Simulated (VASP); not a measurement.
# LiP3 in VASP: further runs

Runs on LiP3. Level: PBE. Tasks: single point.

All numbers are computed with VASP 6.6.1; they aren't measurements. Logs are shortened: lines on timing, memory, paths and dates and some standing lists are left out, and cuts for length are marked.

**1. The cell of the first run**

It takes space group P6_3/m (No. 176, hexagonal). The conventional cell has a = 5.989 Å, b = 5.989 Å, c = 4.551 Å, α = 90.00°, β = 90.00°, γ = 120.00°. Within 3.0 Å of Li (site symmetry -6) lie 2 Li at 2.28 Å and 12 P at 2.28 to 2.32 Å. Within 3.0 Å of Li (site symmetry -6) lie 12 P at 2.28 to 2.32 Å. P (site symmetry 1) has 5 P at 2.00 to 2.35 Å and 4 Li at 2.28 to 2.32 Å within 2.6 Å.

**2. Single point, PBE**

Contents of INCAR:

```
ALGO     = Fast           # electronic algorithm
EDIFF    = 1E-7           # SCF threshold, eV
ENCUT    = 520            # plane-wave cutoff, eV
GGA      = PE             # functional
ISIF     = 2              # what is computed and relaxed
ISMEAR   = 0              # smearing method
LASPH    = T              # aspherical terms in the spheres
LCHARG   = F              # write CHGCAR
LREAL    = Auto         
LWAVE    = F              # write WAVECAR
NBANDS   = 50             # bands
NELM     = 100            # most SCF steps
PREC     = Accurate       # precision mode
SIGMA    = 0.1            # smearing width, eV
```

Contents of KPOINTS:

```
k-points
0
Gamma
  3 3 4
```

Contents of POSCAR:

```
LiP3
1.0
    5.9891954800      0.0000000000      0.0000000000
   -2.9945977400      5.1867954300      0.0000000000
    0.0000000000      0.0000000000      4.5507922300
Li P
4 12
Direct
    0.0000000000      0.0000000000      0.2500000000
    0.3333333300      0.6666666700      0.2500000000
    0.0000000000      0.0000000000      0.7500000000
    0.6666666700      0.3333333300      0.7500000000
    0.0000000000      0.3333333300      0.9917161500
    0.6666666700      0.6666666700      0.9917161500
    0.3333333300      0.0000000000      0.9917161500
    0.3333333300      0.3333333300      0.0082838500
    0.0000000000      0.6666666700      0.0082838500
    0.6666666700      0.0000000000      0.0082838500
    0.3333333300      0.3333333300      0.4917161500
    0.0000000000      0.6666666700      0.4917161500
    0.6666666700      0.0000000000      0.4917161500
    0.0000000000      0.3333333300      0.5082838500
    0.6666666700      0.6666666700      0.5082838500
    0.3333333300      0.0000000000      0.5082838500
```

Potentials or basis: VASP PAW PBE potentials, release 64 (Li_sv, P).

Started as:

```
> cat potpaw_PBE.64/Li_sv/POTCAR potpaw_PBE.64/P/POTCAR > POTCAR
> mpirun -np 1 vasp_std > vasp.out
```

OUTCAR:

```text
EDIFF = 1E-7
   ENCUT = 520
   GGA = PE
   ISIF = 2
   ISMEAR = 0
   LASPH = T
   LREAL = Auto
   NELM = 100
   PREC = Accurate

 ion  position               nearest neighbor table
   1  0.000  0.000  0.250-   3 2.28   3 2.28   9 2.28  11 2.28  12 2.28   8 2.28  13 2.28  10 2.28
                             6 2.32  14 2.32  15 2.32   5 2.32  16 2.32   7 2.32
   2  0.333  0.667  0.250-   9 2.28  12 2.28  10 2.28  13 2.28   8 2.28  11 2.28   7 2.32  16 2.32
                            14 2.32   5 2.32  15 2.32   6 2.32
   3  0.000  0.000  0.750-   1 2.28   1 2.28   6 2.28  14 2.28  15 2.28   5 2.28  16 2.28   7 2.28
                             8 2.32   9 2.32  11 2.32  12 2.32  10 2.32  13 2.32
   4  0.667  0.333  0.750-   5 2.28  14 2.28   7 2.28  16 2.28  15 2.28   6 2.28  13 2.32  10 2.32
                             9 2.32  12 2.32  11 2.32   8 2.32
   5  0.000  0.333  0.992-  10 2.00   8 2.00   9 2.00  14 2.20   3 2.28   4 2.28   1 2.32   2 2.32
                            14 2.35
   6  0.667  0.667  0.992-  10 2.00   9 2.00   8 2.00  15 2.20   3 2.28   4 2.28   1 2.32   2 2.32
                            15 2.35
   7  0.333  0.000  0.992-   8 2.00   9 2.00  10 2.00  16 2.20   3 2.28   4 2.28   2 2.32   1 2.32
                            16 2.35
   8  0.333  0.333  0.008-   7 2.00   5 2.00   6 2.00  11 2.20   1 2.28   2 2.28   3 2.32   4 2.32
                            11 2.35
   9  0.000  0.667  0.008-   7 2.00   6 2.00   5 2.00  12 2.20   1 2.28   2 2.28   3 2.32   4 2.32
                            12 2.35
  10  0.667  0.000  0.008-   5 2.00   6 2.00   7 2.00  13 2.20   1 2.28   2 2.28   4 2.32   3 2.32
                            13 2.35
  11  0.333  0.333  0.492-  16 2.00  14 2.00  15 2.00   8 2.20   1 2.28   2 2.28   3 2.32   4 2.32
                             8 2.35
  12  0.000  0.667  0.492-  16 2.00  15 2.00  14 2.00   9 2.20   1 2.28   2 2.28   3 2.32   4 2.32
                             9 2.35
  13  0.667  0.000  0.492-  14 2.00  15 2.00  16 2.00  10 2.20   1 2.28   2 2.28   4 2.32   3 2.32
                            10 2.35
  14  0.000  0.333  0.508-  13 2.00  11 2.00  12 2.00   5 2.20   3 2.28   4 2.28   1 2.32   2 2.32
                             5 2.35
  15  0.667  0.667  0.508-  13 2.00  12 2.00  11 2.00   6 2.20   3 2.28   4 2.28   1 2.32   2 2.32
                             6 2.35
  16  0.333  0.000  0.508-  11 2.00  12 2.00  13 2.00   7 2.20   3 2.28   4 2.28   2 2.32   1 2.32
                             7 2.35

  LATTYP: Found a hexagonal cell.
 ALAT       =     5.9891954800
 C/A-ratio  =     0.7598336446

  Lattice vectors:

 A1 = (   5.9891954800,   0.0000000000,   0.0000000000)
 A2 = (  -2.9945977400,   5.1867954300,   0.0000000000)
 A3 = (   0.0000000000,   0.0000000000,   4.5507922300)

Analysis of symmetry for initial positions (statically):
=====================================================================
[... 151 lines left out ...]
   EMIN   =  10.00;   EMAX   =-10.00  energy-range for DOS
   EFERMI =   0.00;   METHOD = LEGACY
   ISMEAR =     0;   SIGMA  =   0.10  broadening in eV -4-tet -1-fermi 0-gaus
   EFERMI_NEDOS =   21; number of points for ismear=-14 and -15
   IALGO  =     68    algorithm
   IMIX   =      4    mixing-type and parameters
     AMIX     =   0.40;   BMIX     =  1.00
     AMIX_MAG =   1.60;   BMIX_MAG =  1.00
  volume/ion in A,a.u.               =       8.84        59.63
  Fermi-wavevector in a.u.,A,eV,Ry     =   1.307377  2.470584 23.255544  1.709234
  Thomas-Fermi vector in A             =   2.438116
   LORBIT       =      0    0 simple, 1 ext, 2 COOP (PROOUT), +10 PAW based schemes
   GGA     = PE    functional components
   LHFCALC =     F    Hartree Fock is set to
   AEXX    =    0.0000 exact exchange contribution
   IVDW    =     0    specifies the selected vdW correction
   LEPSILON=     F    determine dielectric tensor
   LRPA    =     F    only Hartree local field effects (RPA)
 non-spin polarized calculation
 RMM-DIIS sequential band-by-band and
 Gauss-broadening in eV      SIGMA  =   0.10
  energy-cutoff  :      520.00
  volume of cell :      141.37
 maximum number of plane-waves:      3813
 NGX is ok and might be reduce to    48

 number of electron      72.0000054 magnetization

 Free energy of the ion-electron system (eV)
  ---------------------------------------------------
  ext. energy  EPLUGINS =         0.00000000
  ---------------------------------------------------
  free energy    TOTEN  =       -47.44048745 eV

  energy without entropy =      -47.39314692  energy(sigma->0) =      -47.41681719

 E-fermi :  14.9428     XC(G=0): -12.6722

 val. band max:       14.9203738628   @ k =   0.3333   0.3333   0.0000
 cond. band min:      14.9489358050   @ k =   0.3333   0.0000   0.0000
 fundamental gap:      0.0285619422
 Fermi energy:        14.9427549072

 k-point     1 :       0.0000    0.0000    0.0000
  band No.  band energies     occupation
      1     -32.1474      2.00000
      2     -32.0748      2.00000
      3     -32.0729      2.00000
      4     -31.9978      2.00000
      5      -5.5038      2.00000
      6      -2.0736      2.00000
[... 448 lines left out ...]
     47      19.6294      0.00000
     48      19.6327      0.00000
 [bands above 48 left out]

------------------------ aborting loop because EDIFF is reached ----------------------------------------

  FORCE on cell =-STRESS in cart. coord.  units (eV):
  Direction    XX          YY          ZZ          XY          YZ          ZX
  --------------------------------------------------------------------------------------
  -------------------------------------------------------------------------------------
  Total      118.6377085    118.6377083     55.1830918      0.0000000      0.0000000      0.0000000
  in kB     1344.5554471   1344.5554450    625.4059325      0.0000001      0.0000000      0.0000000
  external PRESSURE =    1104.8389415 kB  Pullay stress =       0.0000000 kB

 VOLUME and BASIS-vectors are now :
 -----------------------------------------------------------------------------
  energy-cutoff  :      520.00
  volume of cell :      141.37
      direct lattice vectors                 reciprocal lattice vectors
     5.989195480  0.000000000  0.000000000     0.166967334  0.096398635  0.000000000
    -2.994597740  5.186795430  0.000000000     0.000000000  0.192797270  0.000000000
     0.000000000  0.000000000  4.550792230     0.000000000  0.000000000  0.219741959

 POSITION                                       TOTAL-FORCE (eV/Angst)
 -----------------------------------------------------------------------------------
      0.00000      0.00000      1.13770         0.000000      0.000000      0.000000
     -0.00000      3.45786      1.13770         0.000000      0.000000      0.000000
      0.00000      0.00000      3.41309         0.000000      0.000000      0.000000
      2.99460      1.72893      3.41309         0.000000      0.000000      0.000000
     -0.99820      1.72893      4.51309        -0.073363      0.420095      0.369382
      1.99640      3.45786      4.51309        -0.327132     -0.273581      0.369382
[... 8 lines left out ...]
      1.99640      3.45786      2.31309        -0.327132     -0.273581     -0.369382
      1.99640      0.00000      2.31309         0.400494     -0.146514     -0.369382
 -----------------------------------------------------------------------------------
    total drift:                               -0.000000      0.000000      0.000000

  FREE ENERGIE OF THE ION-ELECTRON SYSTEM (eV)
  ---------------------------------------------------
  free  energy   TOTEN  =       -47.4404874546 eV

  energy  without entropy=      -47.3931469203  energy(sigma->0) =      -47.41681719
```

OSZICAR:

```text
N       E                     dE             d eps       ncg     rms          rms(c)
DAV:   1     0.445447015077E+03    0.44545E+03   -0.33164E+04   900   0.145E+03
DAV:   2    -0.201344723531E+01   -0.44746E+03   -0.42342E+03  1056   0.325E+02
DAV:   3    -0.449681816315E+02   -0.42955E+02   -0.41898E+02  1310   0.806E+01
[... 13 lines left out ...]
RMM:  75    -0.474404871925E+02   -0.66435E-07   -0.11523E-06   846   0.407E-03    0.126E-04
RMM:  76    -0.474404872604E+02   -0.67959E-07   -0.10631E-06   824   0.407E-03    0.129E-04
RMM:  77    -0.474404873375E+02   -0.77080E-07   -0.12506E-06   868   0.411E-03    0.123E-04
RMM:  78    -0.474404874072E+02   -0.69651E-07   -0.11500E-06   843   0.402E-03    0.135E-04
RMM:  79    -0.474404874546E+02   -0.47477E-07   -0.92530E-07   787   0.399E-03
   1 F= -.47440487E+02 E0= -.47416817E+02  d E =-.473405E-01
```

stdout:

```text
POSCAR found type information on POSCAR LiP
 POSCAR found :  2 types and      16 ions
 scaLAPACK will be used
[... 23 lines left out ...]
 num prob  num prob  num prob  num prob  num prob WARNING in EDDRMM: call to ZHEGV failed, returncode =   8  4     29
 num prob  num prob  num prob  num prob WARNING in EDDRMM: call to ZHEGV failed, returncode =   8  4     13
 num prob  num prob  num prob  num prob  num prob  num prob  num prob  num prob  num prob WARNING in EDDRMM: call to ZHEGV failed, returncode =   6  3      6
WARNING in EDDRMM: call to ZHEGV failed, returncode =   6  3     20
 num prob  num prob  num prob  num prob  num
```

It took 15 min on 1 thread of Oxide Virtual Turin-like, shared host; peak memory 0.25 GiB.

What came out:

| Item | Value |
| --- | --- |
| Free energy | -47.4405 eV |
| Largest force | 0.564 eV/Å |
| Band gap on the k mesh | zero (bands 36 and 37 overlap by 2.30 eV) |

Forces on the atoms (eV/Å):
```
Li   0.000  0.000  0.000
Li   0.000  0.000  0.000
Li   0.000  0.000  0.000
Li   0.000  0.000  0.000
P   -0.073  0.420  0.369
P   -0.327 -0.274  0.369
P    0.400 -0.147  0.369
P    0.327  0.274 -0.369
P    0.073 -0.420 -0.369
P   -0.400  0.147 -0.369
P    0.327  0.274  0.369
P    0.073 -0.420  0.369
P   -0.400  0.147  0.369
P   -0.073  0.420 -0.369
P   -0.327 -0.274 -0.369
P    0.400 -0.147 -0.369
```

Caveat: the k points lie up to 0.40 Å⁻¹ apart, too coarse for converged energies and pressures of a metal; the cutoff is under 1.25 times the usual one of these potentials, so pressure, stress and relaxed cells hold a basis-set (Pulay) error.

**3. Single point, PBE**

This run uses another cell than the first one, of 17.71 Å³/atom.

Contents of INCAR:

```
ALGO     = Fast           # electronic algorithm
EDIFF    = 1E-6           # SCF threshold, eV
ENCUT    = 520            # plane-wave cutoff, eV
GGA      = PE             # functional
ISIF     = 2              # what is computed and relaxed
ISMEAR   = 0              # smearing method
LASPH    = True           # aspherical terms in the spheres
LCHARG   = True           # write CHGCAR
LELF     = True           # ELF
LREAL    = Auto         
LVHAR    = True         
LWAVE    = False          # write WAVECAR
NBANDS   = 50             # bands
NELM     = 100            # most SCF steps
PREC     = Accurate       # precision mode
SIGMA    = 0.1            # smearing width, eV
```

KPOINTS is that of step 2.

Contents of POSCAR:

```
LiP3
1.0
    7.9389578001      0.0000000000      0.0000000000
   -3.9694789000      6.8753391344      0.0000000000
    0.0000000000      0.0000000000      5.1927669161
Li P
4 12
Direct
    0.0000000000      0.0000000000      0.2500000000
    0.3333333333      0.6666666667      0.2500000000
    0.0000000000      0.0000000000      0.7500000000
    0.6666666667      0.3333333333      0.7500000000
    0.1679544817      0.3415875928      0.9661148276
    0.6584124072      0.8263668889      0.9661148276
    0.1736331111     -0.1679544817      0.9661148276
    0.3415875928      0.1736331111      0.0338851724
   -0.1679544817      0.6584124072      0.0338851724
    0.8263668889      0.1679544817      0.0338851724
    0.3415875928      0.1736331111      0.4661148276
   -0.1679544817      0.6584124072      0.4661148276
    0.8263668889      0.1679544817      0.4661148276
    0.1679544817      0.3415875928      0.5338851724
    0.6584124072      0.8263668889      0.5338851724
    0.1736331111     -0.1679544817      0.5338851724
```

Potentials or basis: VASP PAW PBE potentials, release 64 (Li_sv, P).

Started as:

```
> cat potpaw_PBE.64/Li_sv/POTCAR potpaw_PBE.64/P/POTCAR > POTCAR
> mpirun -np 1 vasp_std > vasp.out
```

Wall time 9.1 min (1 thread of Oxide Virtual Turin-like, shared host); peak memory 0.34 GiB.

Results (log left out):

```yaml
Free_energy: -74.2700 eV
Largest_force: 0.032 eV/Å
Band_gap_on_the_k_mesh: zero (bands 36 and 37 overlap by 1.19 eV)
```

Forces on the atoms (eV/Å):
```
Li   0.000  0.000  0.000
Li   0.000  0.000  0.000
Li   0.000  0.000  0.000
Li   0.000  0.000  0.000
P    0.003 -0.031 -0.008
P    0.026  0.018 -0.008
P   -0.028  0.013 -0.008
P   -0.026 -0.018  0.008
P   -0.003  0.031  0.008
P    0.028 -0.013  0.008
P   -0.026 -0.018 -0.008
P   -0.003  0.031 -0.008
P    0.028 -0.013 -0.008
P    0.003 -0.031  0.008
P    0.026  0.018  0.008
P   -0.028  0.013  0.008
```

Levels at points of the mesh, in eV from the Fermi level:
```csv
k point,band 33,band 34,band 35,band 36,band 37,band 38,band 39,band 40
"(0.00, 0.00, 0.00)",-1.03,-1.03,-0.91,-0.91,-0.63,0.48,0.48,1.86
"(0.00, 0.00, 0.50)",-2.10,-2.10,-0.15,-0.15,-0.15,-0.15,0.72,0.72
```

Caveat: the cutoff is under 1.25 times the usual one of these potentials, so pressure, stress and relaxed cells hold a basis-set (Pulay) error.

[end of part 1 of 2]

The gap in the log of VASP goes by the Fermi energy; the results here count the filled bands.